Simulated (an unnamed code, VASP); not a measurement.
Zr3Ag in VASP and in the unnamed code

The input INCAR:

```
SYSTEM = Zr3Ag
PREC = Accurate
ENCUT = 520
EDIFF = 1E-8
ISMEAR = -1
SIGMA = 0.05
LREAL = .False.
LASPH = .True.
NELM = 80
ALGO = Normal
ISIF = 2
LWAVE = .False.
LCHARG = .False.
GGA = CA
LEFG = .True.
NBANDS = 32
```

Contents of KPOINTS:

```
Automatic mesh
0
Gamma
  7 7 8
  0 0 0
```

The input POSCAR:

```
Zr3Ag
1.0
    4.5660000000      0.0000000000      0.0000000000
    0.0000000000      4.5660000000      0.0000000000
    0.0000000000      0.0000000000      4.0258600000
Zr Ag
3 1
Direct
    0.5000000000      0.5000000000      0.0000000000
    0.0000000000      0.5000000000      0.5000000000
    0.5000000000      0.0000000000      0.5000000000
    0.0000000000      0.0000000000      0.0000000000
```

Input for the unnamed code:

```yaml
crystal:
  lattice:
    - [4.566, 0.0, 0.0]
    - [0.0, 4.566, 0.0]
    - [0.0, 0.0, 4.02586]
  atoms:
    - { symbol: Zr, position: [0.5, 0.5, 0.0] }
    - { symbol: Zr, position: [0.0, 0.5, 0.5] }
    - { symbol: Zr, position: [0.5, 0.0, 0.5] }
    - { symbol: Ag, position: [0.0, 0.0, 0.0] }
kpoints:
  mp_grid: { grid: [7, 7, 8] }
scf:
  occupations: { method: fermi_dirac, width: 0.05 }
hamiltonian:
  xc: lda
  pseudopotentials: { kind: all_electron, datasets: crystal }
output:
  forces: true
  stress: true
  eigenvalues: true
  efg: { contact_densities: true }
```

Change from the starting cell: zz strain of +1 %, crystal datasets.

Alike in both runs: task electric field gradients; functional LDA; k mesh 7 × 7 × 8; occupations fermi-dirac, width 0.05 eV; no spin polarisation.

```csv
,VASP,unnamed code
version,VASP 6.6.1,unnamed code
potentials or method,"VASP PAW LDA potentials, release 64 (Zr_sv, Ag), cutoff 520 eV","all-electron PAW with datasets made for the crystal, scalar-relativistic"
```

```csv
,VASP,unnamed code,unnamed code less VASP
pressure (GPa),-5.7,-5.9,-0.13
"traceless stress, the component that is largest in VASP (GPa)",1.79,1.80,+0.015
size of Vzz on the site where it differs most (V/Å²),36.3,29.8,-6.46
```

LDA's correlation is that of Perdew and Zunger in VASP and of Perdew and Wang (1992) in the unnamed code. The unnamed code ran all-electron here, and VASP with PAW potentials.

How long it took:

|  | VASP | unnamed code |
| --- | --- | --- |
| wall time | not given | 16 s |
| run on | 1 core | 1 thread |
| processor | Intel Xeon Platinum 8559C (Emerald Rapids) | Intel Xeon 6975P-C (Granite Rapids) |
| launch command | `mpirun -np 1 vasp_std > vasp.out` | `dft run input.yaml --threads 1 --pin off --max-ram 4096MiB --backend cpu --events-out ev --progress --plain --runs-dir out` |

Each time is that of a single run on a host shared with other jobs, which can slow it. A time includes anything else that the run computed. The unnamed code was a development build.
